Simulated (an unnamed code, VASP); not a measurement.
**GaP: VASP beside the unnamed code**

Contents of POSCAR:

```
GaP
1.0
    0.0000000000      2.7253992874      2.7253992874
    2.7253992874      0.0000000000      2.7253992874
    2.7253992874      2.7253992874      0.0000000000
Ga P
1 1
Direct
    0.0000000000      0.0000000000      0.0000000000
    0.2500000000      0.2500000000      0.2500000000
```

INCAR.step1

```
SYSTEM = GaP
ALGO = Normal
EDIFF = 1E-5
ENCUT = 520
GGA = PE
ISIF = 2
ISMEAR = 0
LASPH = .TRUE.
LREAL = .FALSE.
LWAVE = .TRUE.
NBANDS = 16
NELM = 100
PREC = Accurate
SIGMA = 0.01
```

The input INCAR.step2:

```
SYSTEM = GaP
ALGO = Normal
EDIFF = 1E-7
ENCUT = 520
GGA = PE
HFSCREEN = 0.2079
ISIF = 2
ISMEAR = 0
ISTART = 1
LASPH = .TRUE.
LCHARG = .TRUE.
LELF = .TRUE.
LHFCALC = .TRUE.
LREAL = .FALSE.
LVHAR = .TRUE.
LWAVE = .FALSE.
NBANDS = 16
NELM = 100
PREC = Accurate
PRECFOCK = Normal
SIGMA = 0.01
```

KPOINTS

```
k-points
0
G
  6 6 6
  0 0 0
```

Input for the unnamed code:

```yaml
crystal:
  lattice:
    - [0.0, 2.7253992874, 2.7253992874]
    - [2.7253992874, 0.0, 2.7253992874]
    - [2.7253992874, 2.7253992874, 0.0]
  atoms:
    - { symbol: Ga, position: [0.0, 0.0, 0.0] }
    - { symbol: P, position: [0.25, 0.25, 0.25] }
kpoints:
  mp_grid: { grid: [6, 6, 6] }
  band_path:
    path:
      - [0.0, 0.0, 0.0]
      - [-0.5, -0.5, 0.0]
      - [-0.375, -0.375, 0.25]
      - [-0.375, 0.0, 0.375]
      - [0.0, 0.0, 0.5]
      - [-0.5, -0.25, 0.25]
      - [0.0, 0.424479, 0.424479]
    npoints: 1
hamiltonian:
  xc: hse06
scf:
  occupations: { method: fixed }
  n_extra_bands: 4
output:
  forces: true
  stress: true
  eigenvalues: true
  write_density: true
  write_potential: true
  elf: true
  volumetric_format: npy
```

Alike in both runs: task single point; functional HSE06; k mesh 6 × 6 × 6; no spin polarisation.

```csv
,VASP,unnamed code
version,VASP 6.6.1,unnamed code
potentials or method,"VASP PAW PBE potentials, release 64 (Ga_d, P)","plane waves, PAW"
plane-wave cutoff (eV),520,420
occupations,"gaussian, width 0.01 eV",fixed
valence electrons in the cell,18,18
```

The unnamed code gave:

- gap on the k mesh at the Fermi level (eV): 2.29
- pressure (GPa): 0.7

Task: Which values does VASP return?

Result: gap on the k mesh at the Fermi level (eV): 2.29; pressure (GPa): 0.5.

The unnamed code's warnings: stress exchange threshold loose, stress scf threshold loose.

Run times:

|  | VASP | unnamed code |
| --- | --- | --- |
| wall time | not given | 17 s |
| run on | 1 core | 2 threads |
| processor | Intel Xeon 8259CL | AMD EPYC 7R13 (Zen 3) |
| GPUs | none | 1 NVIDIA H100 GPU |
| launch command | `mpirun -np 1 vasp_std > vasp.out` | not recorded |

Each run was timed once on a shared host, so it is rough. A run may also have computed things that aren't shown. The unnamed code was a development build. These times show the scale of the cost.
